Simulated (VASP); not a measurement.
Write the native input for VASP 6.6.1 that does the following.

| Item | Value |
| --- | --- |
| Task | single point |
| Functional | LDA |
| Potentials or basis | VASP PAW LDA potentials, release 64 (Ca_sv) |
| Cutoff | 500 eV |
| k mesh | 15 × 15 × 15 |
| Occupations | gaussian, width 0.1 eV |
| Spin | no spin polarisation |
| Dipole correction | no |
| Further INCAR settings | ALGO = Normal; EDIFF = 1e-06; NBANDS = 11 |

The structure of Ca lies in POSCAR:

```
Ca
1.0
    0.0000000000      2.6870059428      2.6870059428
    2.6870059428      0.0000000000      2.6870059428
    2.6870059428      2.6870059428      0.0000000000
Ca
1
Direct
    0.0000000000      0.0000000000      0.0000000000
```

The input as run:

INCAR

```
SYSTEM = Ca
ALGO     = Normal         ! electronic algorithm
EDIFF    = 1E-6           ! SCF threshold, eV
ENCUT    = 500            ! plane-wave cutoff, eV
GGA      = CA             ! functional
GGA_COMPAT= .FALSE.      
ISIF     = 2              ! what is computed and relaxed
ISMEAR   = 0              ! smearing method
LASPH    = .TRUE.         ! aspherical terms in the spheres
LCHARG   = .FALSE.        ! write CHGCAR
LREAL    = .FALSE.        ! projectors in reciprocal space
LWAVE    = .FALSE.        ! write WAVECAR
NBANDS   = 11             ! bands
NELM     = 120            ! most SCF steps
PREC     = Accurate       ! precision mode
SIGMA    = 0.1            ! smearing width, eV
```

KPOINTS

```
k-points
0
G
  15 15 15
  0 0 0
```

Potentials or basis: VASP PAW LDA potentials, release 64 (Ca_sv).

Run with:

```sh
$ cat potpaw_LDA.64/Ca_sv/POTCAR > POTCAR
$ mpirun -np 1 vasp_std > vasp.out
```

Results of the run:

```yaml
Pressure: -0.4 GPa
Band_gap_on_the_k_mesh: zero (bands 5 and 6 overlap by 0.13 eV)
```

It took 41 s on 1 thread of Intel Xeon 8481C (shared host), peak memory 0.17 GiB.
